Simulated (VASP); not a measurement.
Input of a VASP 6.6.1 run:

Contents of POSCAR:

```
TiO2
1.0
    4.5941000000      0.0000000000      0.0000000000
    0.0000000000      4.5941000000      0.0000000000
    0.0000000000      0.0000000000      2.9589000000
Ti O
2 4
Direct
    0.0000000000      0.0000000000      0.0000000000
    0.5000000000      0.5000000000      0.5000000000
    0.3057000000      0.3057000000      0.0000000000
    0.1943000000      0.8057000000      0.5000000000
    0.6943000000      0.6943000000      0.0000000000
    0.8057000000      0.1943000000      0.5000000000
```

File INCAR.step1:

```
PREC = Accurate
ENCUT = 520
ISMEAR = 0
SIGMA = 0.01
LREAL = False
LASPH = True
NELM = 150
ISPIN = 2
MAGMOM = 1 -1 0 0 0 0
LMAXMIX = 4
NBANDS = 37
GGA = PE
ALGO = Normal
EDIFF = 1E-4
LWAVE = True
LCHARG = False
```

Contents of INCAR.step2:

```
PREC = Accurate
ENCUT = 520
EDIFF = 1E-6
ISMEAR = 0
SIGMA = 0.01
LREAL = False
LASPH = True
NELM = 150
ALGO = Normal
ISIF = 2
LWAVE = False
LCHARG = False
ISPIN = 2
MAGMOM = 1 -1 0 0 0 0
LORBIT = 11
LMAXMIX = 4
METAGGA = R2SCAN
LMIXTAU = True
NBANDS = 37
ISTART = 1
```

KPOINTS

```
regular mesh
0
Gamma
  5 5 7
```

Potentials or basis: VASP PAW PBE potentials, release 64 (Ti_sv, O).

Launch:

```bash
$ cat potpaw_PBE.64/Ti_sv/POTCAR potpaw_PBE.64/O/POTCAR > POTCAR
$ cp INCAR.step1 INCAR
$ mpirun -np 1 vasp_std > vasp.out
$ cp INCAR.step2 INCAR
$ mpirun -np 1 vasp_std > vasp.out
```

(1) Estimate the largest force.

(2) Estimate the pressure.

Answers

(1) 0.183 eV/Å.

(2) 1.4 GPa.

Caveat: the PAW data sets were made with another functional, which shifts forces and pressure a little.

Time and hardware: the r2SCAN single point behind this (6 atoms in its input) took 6.8 min on one MPI rank of Intel Xeon 6975P-C. The host was shared with other jobs, which can slow a run.
